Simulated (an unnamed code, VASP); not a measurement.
## Two plane-wave programs on CaSe

The input INCAR:

```
SYSTEM = CaSe
PREC     = Accurate       ! precision mode
ENCUT    = 600            ! plane-wave cutoff, eV
EDIFF    = 1E-7           ! SCF threshold, eV
ISMEAR   = 0              ! smearing method
SIGMA    = 0.1            ! smearing width, eV
LREAL    = .False.        ! projectors in reciprocal space
LASPH    = .True.         ! aspherical terms in the spheres
NELM     = 80             ! most SCF steps
ALGO     = Normal         ! electronic algorithm
ISIF     = 3              ! what is computed and relaxed
LWAVE    = .False.        ! write WAVECAR
LCHARG   = .False.        ! write CHGCAR
GGA      = PE             ! functional
IBRION   = 2              ! ionic algorithm
NSW      = 90             ! ionic steps
EDIFFG   = -0.04          ! ionic threshold
```

KPOINTS

```
regular mesh
0
Gamma
  6 6 4
  0 0 0
```

POSCAR

```
CaSe
1.0
    3.5016167000      0.0000000000      0.0000000000
    0.0000000000      3.5016167000      0.0000000000
    0.0000000000      0.0000000000      4.4090174000
Ca Se
1 1
Direct
    0.5000000000      0.5000000000      0.5233544100
    0.5000000000      0.5000000000      0.9873053800
```

Input for the unnamed code:

```yaml
crystal:
  lattice:
    - [3.5016167, 0.0, 0.0]
    - [0.0, 3.5016167, 0.0]
    - [0.0, 0.0, 4.4090174]
  atoms:
    - { symbol: Ca, position: [0.5, 0.5, 0.52335441] }
    - { symbol: Se, position: [0.5, 0.5, 0.98730538] }
basis:
  ecutwfc: 420
kpoints:
  mp_grid: { grid: [6, 6, 4] }
hamiltonian:
  xc: pbe
scf:
  occupations: { method: gaussian, width: 0.1 }
  lower_state_search: "off"
output:
  forces: true
  stress: true
  eigenvalues: true
relax:
  adjacent_minimum: "off"
  f_tol: 0.04
  max_steps: 70
  cell: { stress_tol: 0.4 }
```

Alike in both runs: task relaxation of cell and atoms; functional PBE; k mesh 6 × 6 × 4; occupations gaussian, width 0.1 eV; no spin polarisation.

```csv
,VASP,unnamed code
version,VASP 6.6.1,unnamed code
potentials or method,"VASP PAW PBE potentials, release 64 (Ca_sv, Se)","scalar-relativistic, plane waves, PAW"
plane-wave cutoff (eV),600,420
valence electrons in the cell,16,26
```

The unnamed code gave:

* gap on the k mesh at the Fermi level, each at its own relaxed structure (eV): 1.42
* relaxed volume (Å³/atom): 86.60
* relaxed length of the cell vector where the two differ most in proportion (Å): 5.738

Problem. What did VASP give for the same quantities?

Solution. gap on the k mesh at the Fermi level, each at its own relaxed structure (eV): 1.53; relaxed volume (Å³/atom): 91.52; relaxed length of the cell vector where the two differ most in proportion (Å): 5.893.

One of these differences is far larger than is usual between the two programs; its cause wasn't traced. VASP's potentials hold 16 valence electrons a cell and the unnamed code's 26, so a difference there can come from the potentials and not from the codes.

Noted on VASP's run: the volume moved by over 15 %.

Run times:

- unnamed code: 113 s of wall time on 1 thread of an Arm Neoverse V1, started by `dft run input.yaml --threads 1 --pin off --max-ram 2048MiB --backend cpu --events-out ev --progress --plain --runs-dir out`.

Each run was timed once on a host shared with other jobs, which can slow it. The unnamed code's time covers its whole relaxation, of 20 steps. The unnamed code was a development build.
